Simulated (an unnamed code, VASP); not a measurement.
# GeBP2 in VASP and in the unnamed code

```
CELL_PARAMETERS angstrom
3.19294 0.00000 0.00000
-1.59647 2.76517 0.00000
0.00000 0.00000 12.23139
ATOMIC_POSITIONS crystal
Ge 0.33333 0.66667 0.75000
Ge 0.66667 0.33333 0.25000
B 0.00000 0.00000 0.50000
B 0.00000 0.00000 0.00000
P 0.33333 0.66667 0.40568
P 0.66667 0.33333 0.90568
P 0.66667 0.33333 0.59432
P 0.33333 0.66667 0.09432
```

Alike in both runs: functional PBE; k mesh 12 × 12 × 4; occupations gaussian, width 0.1 eV; no spin polarisation.

The unnamed code relaxed the structure, and its values are those at the end. VASP's run is a single point on that final structure, the one shown.

|  | VASP | unnamed code |
| --- | --- | --- |
| version | VASP 6.6.1 | unnamed code |
| potentials or method | VASP PAW PBE potentials, release 64 (Ge_d, B, P) | scalar-relativistic, plane waves, PAW |
| plane-wave cutoff (eV) | 520 | 420 |
| valence electrons in the cell | 54 | 54 |

The unnamed code gave:

| Item | Value |
| --- | --- |
| gap on the k mesh at the Fermi level (eV) | none |
| pressure (GPa) | 0.0 |
| rms of the force components (eV/Å) | 0.000 |

Estimate VASP's values.

gap on the k mesh at the Fermi level (eV): none; pressure (GPa): -0.1; rms of the force components (eV/Å): 0.006.

A gap of «none» marks a metal or a gap that the smearing closes.

Run times:

- unnamed code: 180 s of wall time on 1 thread of an Arm Neoverse V1, started by `dft run input.yaml --threads 1 --pin off --max-ram 2560MiB --backend cpu --events-out ev --progress --plain --runs-dir out`.

Each time is that of a single run on a host shared with other jobs, which can slow it. The unnamed code's time covers its whole relaxation, of 12 steps. The unnamed code was a development build.
